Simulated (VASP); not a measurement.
# In4Sb3As (P3m1) in VASP: notebook

Aim: see how the results for In4Sb3As move with the level of theory and the settings. Levels: PBE, r2SCAN. Tasks: single point.

All numbers are computed with VASP 6.6.1; they aren't measurements. Logs are shortened: lines on timing, memory, paths and dates and some standing lists are left out, and cuts for length are marked.

**1. The cell of the first run**

The structure is trigonal, space group P3m1 (No. 156). The conventional cell has a = 4.550 Å, b = 4.550 Å, c = 14.968 Å, α = 90.00°, β = 90.00°, γ = 120.00°. Within 3.5 Å of As (site symmetry 3m) lie 4 In at 2.66 to 2.74 Å. Within 3.7 Å of Sb (site symmetry 3m) lie 4 In at 2.81 to 2.84 Å. Sb (site symmetry 3m) has 4 In at 2.81 to 2.83 Å within 3.7 Å. Within 3.7 Å of Sb (site symmetry 3m) lie 4 In at 2.81 to 2.85 Å. Within 3.5 Å of In (site symmetry 3m) lie 1 As at 2.66 Å and 3 Sb at 2.81 Å. Within 3.7 Å of In (site symmetry 3m) lie 4 Sb at 2.81 to 2.84 Å. In (site symmetry 3m) has 4 Sb at 2.81 to 2.83 Å within 3.7 Å. In (site symmetry 3m) has 3 As at 2.74 Å and 1 Sb at 2.85 Å within 3.6 Å.

**2. Single point, PBE**

INCAR reads:

```
PREC = Accurate
ENCUT = 520
EDIFF = 1E-6
ISMEAR = -1
SIGMA = 0.02
LREAL = False
LASPH = True
NELM = 100
ALGO = Normal
ISIF = 2
LWAVE = False
LCHARG = True
GGA = PE
LELF = True
LVHAR = True
NBANDS = 46
```

KPOINTS reads:

```
Automatic mesh
0
Gamma
  6 6 2
```

POSCAR reads:

```
In4Sb3As
1.0
    4.5498651105      0.0000000000      0.0000000000
   -2.2749325553      3.9402987695      0.0000000000
    0.0000000000      0.0000000000     14.9677980054
As Sb In
1 3 4
Direct
    0.6666666667      0.3333333333      0.0006509285
    0.6666666667      0.3333333333      0.4993691007
    0.3333333333      0.6666666667      0.7557080608
    0.3333333333      0.6666666667      0.2429364446
    0.6666666667      0.3333333333      0.8230105603
    0.6666666667      0.3333333333      0.3096946921
    0.3333333333      0.6666666667      0.5663236061
    0.3333333333      0.6666666667      0.0523066067
```

Potentials or basis: VASP PAW PBE potentials, release 64 (As, Sb, In_d).

Command:

```
$ cat potpaw_PBE.64/As/POTCAR potpaw_PBE.64/Sb/POTCAR potpaw_PBE.64/In_d/POTCAR > POTCAR
$ mpirun -np 1 vasp_std > vasp.out
```

OUTCAR:

```text
PREC = Accurate
   ENCUT = 520
   EDIFF = 1E-6
   ISMEAR = -1
   LREAL = False
   LASPH = True
   NELM = 100
   ISIF = 2
   GGA = PE

 ion  position               nearest neighbor table
   1  0.667  0.333  0.001-   5 2.66   8 2.74   8 2.74   8 2.74
   2  0.667  0.333  0.499-   7 2.81   7 2.81   7 2.81   6 2.84
   3  0.333  0.667  0.756-   5 2.81   5 2.81   5 2.81   7 2.83
   4  0.333  0.667  0.243-   6 2.81   6 2.81   6 2.81   8 2.85
   5  0.667  0.333  0.823-   1 2.66   3 2.81   3 2.81   3 2.81
   6  0.667  0.333  0.310-   4 2.81   4 2.81   4 2.81   2 2.84
   7  0.333  0.667  0.566-   2 2.81   2 2.81   2 2.81   3 2.83
   8  0.333  0.667  0.052-   1 2.74   1 2.74   1 2.74   4 2.85

  LATTYP: Found a hexagonal cell.
 ALAT       =     4.5498651105
 C/A-ratio  =     3.2897234625

  Lattice vectors:

 A1 = (   4.5498651105,   0.0000000000,   0.0000000000)
 A2 = (  -2.2749325553,   3.9402987695,   0.0000000000)
 A3 = (   0.0000000000,   0.0000000000,  14.9677980054)

Analysis of symmetry for initial positions (statically):
=====================================================================
 Subroutine PRICEL returns:
 Original cell was already a primitive cell.

 Routine SETGRP: Setting up the symmetry group for a
 hexagonal supercell.

 Subroutine GETGRP returns: Found  6 space group operations
 (whereof  6 operations were pure point group operations)
 out of a pool of 24 trial point group operations.

The static configuration has the point symmetry C_3v.

Analysis of symmetry for dynamics (positions and initial velocities):
=====================================================================
 Subroutine PRICEL returns:
 Original cell was already a primitive cell.

 Routine SETGRP: Setting up the symmetry group for a
 hexagonal supercell.

 Subroutine GETGRP returns: Found  6 space group operations
 (whereof  6 operations were pure point group operations)
 out of a pool of 24 trial point group operations.

The dynamic configuration has the point symmetry C_3v.

 Subroutine INISYM returns: Found  6 space group operations
 (whereof  6 operations are pure point group operations),
 and found     1 'primitive' translations

----------------------------------------------------------------------------------------

                                     Primitive cell

  volume of cell :     268.3401

  direct lattice vectors                    reciprocal lattice vectors
     4.549865110  0.000000000  0.000000000     0.219786736  0.126893931  0.000000000
    -2.274932555  3.940298770  0.000000000     0.000000000  0.253787862  0.000000000
     0.000000000  0.000000000 14.967798005     0.000000000  0.000000000  0.066810095

  length of vectors
     4.549865110  4.549865111 14.967798005     0.253787862  0.253787862  0.066810095

  position of ions in fractional coordinates (direct lattice)
     0.666666667  0.333333333  0.000650929
     0.666666667  0.333333333  0.499369101
     0.333333333  0.666666667  0.755708061
     0.333333333  0.666666667  0.242936445
     0.666666667  0.333333333  0.823010560
     0.666666667  0.333333333  0.309694692
     0.333333333  0.666666667  0.566323606
     0.333333333  0.666666667  0.052306607

  ion indices of the primitive-cell ions
   primitive index   ion index
                 1           1
                 2           2
                 3           3
                 4           4
                 5           5
                 6           6
                 7           7
                 8           8

----------------------------------------------------------------------------------------

 KPOINTS: Automatic mesh

Automatic generation of k-mesh.
 Grid dimensions read from file:
 generate k-points for:    6    6    2

 Generating k-lattice:

  Cartesian coordinates                     Fractional coordinates (reciprocal lattice)
     0.036631123  0.021148988  0.000000000     0.166666667 -0.000000000  0.000000000
     0.000000000  0.042297977  0.000000000     0.000000000  0.166666667  0.000000000
     0.000000000  0.000000000  0.033405047     0.000000000  0.000000000  0.500000000

  Length of vectors
     0.042297977  0.042297977  0.033405047

  Shift w.r.t. Gamma in fractional coordinates (k-lattice)
     0.000000000  0.000000000  0.000000000

 Subroutine IBZKPT returns following result:
 ===========================================

 Found     14 irreducible k-points:

 Following reciprocal coordinates:
            Coordinates               Weight
  0.000000  0.000000  0.000000      1.000000
  0.166667 -0.000000  0.000000      6.000000
  0.333333  0.000000  0.000000      6.000000
  0.500000  0.000000  0.000000      3.000000
  0.166667  0.166667  0.000000      6.000000
  0.333333  0.166667  0.000000     12.000000
  0.333333  0.333333  0.000000      2.000000
  0.000000  0.000000  0.500000      1.000000
  0.166667 -0.000000  0.500000      6.000000
  0.333333  0.000000  0.500000      6.000000
  0.500000  0.000000  0.500000      3.000000
  0.166667  0.166667  0.500000      6.000000
  0.333333  0.166667  0.500000     12.000000
  0.333333  0.333333  0.500000      2.000000
   k-points           NKPTS =     14   k-points in BZ     NKDIM =     14   number of bands    NBANDS=     46
   number of dos      NEDOS =    301   number of ions     NIONS =      8
   total plane-waves  NPLWV = 145152
   dimension x,y,z NGX =    36 NGY =   36 NGZ =  112
   dimension x,y,z NGXF=    72 NGYF=   72 NGZF=  224
   ions per type =               1   3   4
   NGX,Y,Z   is equivalent  to a cutoff of  13.15, 13.15, 12.44 a.u.
   NGXF,Y,Z  is equivalent  to a cutoff of  26.31, 26.31, 24.88 a.u.
 SYSTEM =  unknown system
   PREC   = accura    normal or accurate (medium, high low for compatibility)
   ISTART =      0    job   : 0-new  1-cont  2-samecut
   ICHARG =      2    charge: 1-file 2-atom 10-const
   ISPIN  =      1    spin polarized calculation?
   LNONCOLLINEAR =      F non collinear calculations
   LSORBIT =      F    spin-orbit coupling
   LASPH  =      T    aspherical Exc in radial PAW
   ENCUT  =  520.0 eV  38.22 Ry    6.18 a.u.   8.46  8.46 27.83*2*pi/ulx,y,z
   NELM   =    100;   NELMIN=  2; NELMDL= -5     # of ELM steps
   EDIFF  = 0.1E-05   stopping-criterion for ELM
   LREAL  =      F    real-space projection
   EDIFFG = 0.1E-04   stopping-criterion for IOM
   NSW    =      0    number of steps for IOM
   IBRION =     -1    ionic relax: 0-MD 1-quasi-New 2-CG
   NFREE  =      0    steps in history (QN), initial steepest desc. (CG)
   ISIF   =      2    stress and relaxation
   ISYM   =      2    0-nonsym 1-usesym 2-fastsym
   POTIM  = 0.5000    time-step for ionic-motion
   TEBEG  =    0.0;   TEEND  =   0.0 temperature during run
   PSTRESS=    0.0 pullay stress
   NELECT =      72.0000    total number of electrons
   NUPDOWN=      -1.0000    fix difference up-down
   EMIN   =  10.00;   EMAX   =-10.00  energy-range for DOS
   EFERMI =   0.00;   METHOD = LEGACY
   ISMEAR =    -1;   SIGMA  =   0.02  broadening in eV -4-tet -1-fermi 0-gaus
   EFERMI_NEDOS =   21; number of points for ismear=-14 and -15
   IALGO  =     38    algorithm
   IMIX   =      4    mixing-type and parameters
     AMIX     =   0.40;   BMIX     =  1.00
     AMIX_MAG =   1.60;   BMIX_MAG =  1.00
  volume/ion in A,a.u.               =      33.54       226.36
  Fermi-wavevector in a.u.,A,eV,Ry     =   1.055902  1.995366 15.169544  1.114930
  Thomas-Fermi vector in A             =   2.191118
   LORBIT       =      0    0 simple, 1 ext, 2 COOP (PROOUT), +10 PAW based schemes
   GGA     = PE    functional components
   LHFCALC =     F    Hartree Fock is set to
   AEXX    =    0.0000 exact exchange contribution
   IVDW    =     0    specifies the selected vdW correction
   LEPSILON=     F    determine dielectric tensor
   LRPA    =     F    only Hartree local field effects (RPA)
 non-spin polarized calculation
  energy-cutoff  :      520.00
  volume of cell :      268.34
 maximum number of plane-waves:      7297
 NGX is ok and might be reduce to    36
   NGX = 17   NGY = 17   NGZ = 55

 number of electron      71.9999978 magnetization

 Free energy of the ion-electron system (eV)
  ---------------------------------------------------
  ext. energy  EPLUGINS =         0.00000000
  ---------------------------------------------------
  free energy    TOTEN  =       -28.28472522 eV

  energy without entropy =      -28.28392831  energy(sigma->0) =      -28.28432676

 E-fermi :   4.7328     XC(G=0):  -8.6225

 val. band max:        4.6957423272   @ k =   0.0000   0.0000   0.5000
 cond. band min:       4.7747632774   @ k =   0.0000   0.0000   0.0000
 fundamental gap:      0.0790209502
 Fermi energy:         4.7328348201

 k-point     1 :       0.0000    0.0000    0.0000
  band No.  band energies     occupation
      1     -10.0082      2.00000
      2      -9.9468      2.00000
      3      -9.9468      2.00000
      4      -9.8906      2.00000
      5      -9.8867      2.00000
      6      -9.8867      2.00000
[... 38 lines left out ...]
     45       8.3470      0.00000
     46       8.3739      0.00000

 k-point     2 :       0.1667   -0.0000    0.0000
  band No.  band energies     occupation
      1     -10.0125      2.00000
      2      -9.9551      2.00000
      3      -9.9406      2.00000
      4      -9.9006      2.00000
      5      -9.8904      2.00000
      6      -9.8854      2.00000
[... 38 lines left out ...]
     45       8.3306      0.00000
     46       8.9833      0.00000

 k-point     3 :       0.3333    0.0000    0.0000
  band No.  band energies     occupation
      1     -10.0274      2.00000
      2      -9.9647      2.00000
      3      -9.9299      2.00000
      4      -9.9197      2.00000
      5      -9.8951      2.00000
      6      -9.8837      2.00000
[... 38 lines left out ...]
     45       8.6401      0.00000
     46      10.0101      0.00000

 k-point     4 :       0.5000    0.0000    0.0000
  band No.  band energies     occupation
      1     -10.0368      2.00000
      2      -9.9682      2.00000
      3      -9.9289      2.00000
      4      -9.9258      2.00000
      5      -9.8971      2.00000
      6      -9.8905      2.00000
[... 430 lines left out ...]
     45       8.6744      0.00000
     46       8.7497      0.00000

 k-point    13 :       0.3333    0.1667    0.5000
  band No.  band energies     occupation
      1     -10.0322      2.00000
      2      -9.9695      2.00000
      3      -9.9279      2.00000
      4      -9.9253      2.00000
      5      -9.8941      2.00000
      6      -9.8890      2.00000
[... 38 lines left out ...]
     45       8.8100      0.00000
     46       8.9236      0.00000

 k-point    14 :       0.3333    0.3333    0.5000
  band No.  band energies     occupation
      1     -10.0320      2.00000
      2      -9.9723      2.00000
      3      -9.9283      2.00000
      4      -9.9258      2.00000
      5      -9.8922      2.00000
      6      -9.8895      2.00000
[... 38 lines left out ...]
     45       9.8298      0.00000
     46       9.8338      0.00000

------------------------ aborting loop because EDIFF is reached ----------------------------------------

  FORCE on cell =-STRESS in cart. coord.  units (eV):
  Direction    XX          YY          ZZ          XY          YZ          ZX
  --------------------------------------------------------------------------------------
  -------------------------------------------------------------------------------------
  Total        2.5668815      2.5668815      2.5159038     -0.0000000     -0.0000000      0.0000000
  in kB       15.3260705     15.3260705     15.0216980     -0.0000000     -0.0000000      0.0000000
  external PRESSURE =      15.2246130 kB  Pullay stress =       0.0000000 kB

 VOLUME and BASIS-vectors are now :
 -----------------------------------------------------------------------------
  energy-cutoff  :      520.00
  volume of cell :      268.34
      direct lattice vectors                 reciprocal lattice vectors
     4.549865110  0.000000000  0.000000000     0.219786736  0.126893931  0.000000000
    -2.274932555  3.940298770  0.000000000     0.000000000  0.253787862  0.000000000
     0.000000000  0.000000000 14.967798005     0.000000000  0.000000000  0.066810095

 POSITION                                       TOTAL-FORCE (eV/Angst)
 -----------------------------------------------------------------------------------
      2.27493      1.31343      0.00974        -0.000000     -0.000000      0.086764
      2.27493      1.31343      7.47446        -0.000000     -0.000000     -0.024376
     -0.00000      2.62687     11.31129         0.000000      0.000000     -0.036494
     -0.00000      2.62687      3.63622         0.000000      0.000000     -0.008898
      2.27493      1.31343     12.31866         0.000000     -0.000000     -0.001916
      2.27493      1.31343      4.63545        -0.000000     -0.000000      0.015401
     -0.00000      2.62687      8.47662        -0.000000     -0.000000      0.032888
     -0.00000      2.62687      0.78291        -0.000000     -0.000000     -0.063369
 -----------------------------------------------------------------------------------
    total drift:                               -0.000000      0.000000      0.001396

  FREE ENERGIE OF THE ION-ELECTRON SYSTEM (eV)
  ---------------------------------------------------
  free  energy   TOTEN  =       -28.2847252180 eV

  energy  without entropy=      -28.2839283067  energy(sigma->0) =      -28.28432676
```

Run time: 7 min. Hardware: 1 thread of AMD EPYC 7R13, shared host; peak memory 0.44 GiB.

What came out:

| Property | Result |
| --- | --- |
| Free energy | -28.2847 eV |
| Pressure | 1.5 GPa |
| Largest force | 0.087 eV/Å |
| Band gap on the k mesh | zero (bands 36 and 37 overlap by 0.08 eV) |

Forces in eV/Å, atoms in the order of the input:
```
As   0.000  0.000  0.087
Sb   0.000  0.000 -0.024
Sb   0.000  0.000 -0.036
Sb   0.000  0.000 -0.009
In   0.000  0.000 -0.002
In   0.000  0.000  0.015
In   0.000  0.000  0.033
In   0.000  0.000 -0.063
```

Levels at points of the mesh, in eV from the Fermi level:
| k point | band 34 | band 35 | band 36 | band 37 | band 38 | band 39 |
| --- | --- | --- | --- | --- | --- | --- |
| (0.00, 0.00, 0.00) | -0.44 | -0.24 | 0.04 | 0.04 | 0.37 | 0.88 |
| (0.50, 0.00, 0.00) | -1.78 | -1.60 | -1.01 | 0.86 | 1.05 | 1.18 |
| (0.00, 0.00, 0.50) | -0.25 | -0.06 | -0.06 | -0.04 | 0.74 | 1.02 |
| (0.50, 0.00, 0.50) | -1.55 | -1.31 | -1.17 | 0.81 | 1.01 | 1.24 |

Caveat: semilocal functionals underestimate gaps, and a narrow one can read as zero; spin-orbit coupling is left out, which moves the levels of the heavy elements.

**3. Single point, PBE**

This run uses another cell than the first one, of 34.78 Å³/atom.

INCAR reads:

```
ALGO = Normal
EDIFF = 1E-6
ENCUT = 520
GGA = PE
ISIF = 2
ISMEAR = -1
LASPH = T
LCHARG = F
LREAL = F
LWAVE = F
NBANDS = 46
NELM = 100
PREC = Accurate
SIGMA = 0.02
```

KPOINTS reads:

```
k-points
0
Gamma
  6 6 2
```

POSCAR reads:

```
In4Sb3As
1.0
    4.6079009336      0.0000000000      0.0000000000
   -2.3039504668      3.9905592667      0.0000000000
    0.0000000000      0.0000000000     15.1330805678
As Sb In
1 3 4
Direct
    0.6666666667      0.3333333333      0.0011072578
    0.6666666667      0.3333333333      0.4993825288
    0.3333333333      0.6666666667      0.7558207814
    0.3333333333      0.6666666667      0.2428957871
    0.6666666667      0.3333333333      0.8232093697
    0.6666666667      0.3333333333      0.3094352816
    0.3333333333      0.6666666667      0.5663587398
    0.3333333333      0.6666666667      0.0517902537
```

Potentials or basis: VASP PAW PBE potentials, release 64 (As, Sb, In_d).

Command:

```
$ cat potpaw_PBE.64/As/POTCAR potpaw_PBE.64/Sb/POTCAR potpaw_PBE.64/In_d/POTCAR > POTCAR
$ mpirun -np 1 vasp_std > vasp.out
```

Run time: 4.6 min. Hardware: 1 thread of AMD EPYC 7R13, shared host; peak memory 0.46 GiB.

The run converged. Its results:

```
Free energy            : -28.3317 eV
Pressure               : 0.0 GPa
Largest force          : 0.006 eV/Å
Band gap on the k mesh : zero (bands 36 and 37 overlap by 0.10 eV)
```

Forces on the atoms (eV/Å):
```
As   0.000  0.000  0.003
Sb   0.000  0.000 -0.001
Sb   0.000  0.000 -0.002
Sb   0.000  0.000  0.000
In   0.000  0.000 -0.006
In   0.000  0.000  0.001
In   0.000  0.000  0.001
In   0.000  0.000  0.005
```

Levels at points of the mesh, in eV from the Fermi level:
```csv
k point,band 34,band 35,band 36,band 37,band 38,band 39
"(0.00, 0.00, 0.00)",-0.40,-0.22,0.05,0.05,0.28,0.80
"(0.50, 0.00, 0.00)",-1.68,-1.51,-0.94,0.86,1.04,1.20
"(0.00, 0.00, 0.50)",-0.23,-0.09,-0.05,-0.05,0.68,0.90
"(0.50, 0.00, 0.50)",-1.44,-1.24,-1.09,0.81,0.99,1.23
```

Caveat: semilocal functionals underestimate gaps, and a narrow one can read as zero; spin-orbit coupling is left out, which moves the levels of the heavy elements.

(Continued in part 2 of 2.)

The gap in the log of VASP goes by the Fermi energy; the results here count the filled bands.